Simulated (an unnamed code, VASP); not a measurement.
# Two plane-wave programs on Ga4AsP3

Contents of INCAR:

```
SYSTEM = Ga4AsP3
PREC     = Accurate       ! precision mode
ENCUT    = 520            ! plane-wave cutoff, eV
EDIFF    = 1E-6           ! SCF threshold, eV
ISMEAR   = 0              ! smearing method
SIGMA    = 0.1            ! smearing width, eV
LREAL    = .False.        ! projectors in reciprocal space
LASPH    = .True.         ! aspherical terms in the spheres
NELM     = 60             ! most SCF steps
ALGO     = Normal         ! electronic algorithm
ISIF     = 2              ! what is computed and relaxed
LWAVE    = .False.        ! write WAVECAR
LCHARG   = .True.         ! write CHGCAR
GGA      = PE             ! functional
LELF     = .True.         ! ELF
LVHAR    = .True.       
NBANDS   = 46             ! bands
```

File KPOINTS:

```
regular mesh
0
Gamma
  4 4 4
  0 0 0
```

File POSCAR:

```
Ga4AsP3
1.0
    5.4080245900      0.0000000000      0.0000000000
    0.0000000000      5.4080245900      0.0000000000
    0.0000000000      0.0000000000      5.4080245900
Ga P As
4 3 1
Direct
    0.7500000000      0.7500000000      0.7500000000
    0.7500000000      0.2500000000      0.2500000000
    0.2500000000      0.7500000000      0.2500000000
    0.2500000000      0.2500000000      0.7500000000
    0.5000000000      0.5000000000      0.0000000000
    0.5000000000      0.0000000000      0.5000000000
    0.0000000000      0.5000000000      0.5000000000
    0.0000000000      0.0000000000      0.0000000000
```

Input for the unnamed code:

```yaml
crystal:
  lattice:
    - [5.40802459, 0.0, 0.0]
    - [0.0, 5.40802459, 0.0]
    - [0.0, 0.0, 5.40802459]
  atoms:
    - { symbol: Ga, position: [0.75, 0.75, 0.75] }
    - { symbol: Ga, position: [0.75, 0.25, 0.25] }
    - { symbol: Ga, position: [0.25, 0.75, 0.25] }
    - { symbol: Ga, position: [0.25, 0.25, 0.75] }
    - { symbol: P, position: [0.5, 0.5, 0.0] }
    - { symbol: P, position: [0.5, 0.0, 0.5] }
    - { symbol: P, position: [0.0, 0.5, 0.5] }
    - { symbol: As, position: [0.0, 0.0, 0.0] }
basis:
  ecutwfc: 420
kpoints:
  mp_grid: { grid: [4, 4, 4] }
hamiltonian:
  xc: pbe
scf:
  occupations: { method: gaussian, width: 0.1 }
  lower_state_search: "off"
output:
  forces: true
  stress: true
  eigenvalues: true
```

Alike in both runs: task single point; functional PBE; k mesh 4 × 4 × 4; occupations gaussian, width 0.1 eV; no spin polarisation.

|  | VASP | unnamed code |
| --- | --- | --- |
| version | VASP 6.6.1 | unnamed code |
| potentials or method | VASP PAW PBE potentials, release 64 (Ga_d, P, As) | scalar-relativistic, plane waves, PAW |
| plane-wave cutoff (eV) | 520 | 420 |
| valence electrons in the cell | 72 | 82 |

|  | VASP | unnamed code | unnamed code less VASP |
| --- | --- | --- | --- |
| gap on the k mesh at the Fermi level (eV) | 1.50 | 1.50 | 0.000 |
| least direct gap on the mesh (eV) | 1.50 | 1.50 | 0.000 |
| pressure (GPa) | 7.7 | 7.7 | -0.02 |

VASP's potentials hold 72 valence electrons a cell and the unnamed code's 82, so a difference there can come from the potentials and not from the codes.

Time and hardware:

|  | unnamed code | VASP |
| --- | --- | --- |
| wall time | 3.6 s | not given |
| run on | 1 thread | 1 core |
| processor | Intel Xeon 6975P-C (Granite Rapids) | Intel Xeon 6975P-C (Granite Rapids) |
| launch command | `dft run input.yaml --threads 1 --pin off --max-ram 2560MiB --backend cpu --events-out ev --progress --plain --runs-dir out` | `mpirun -np 1 vasp_std > vasp.out` |

Each run was timed once on a shared host, so it is rough. A run may also have computed things that aren't shown. The unnamed code was a development build.
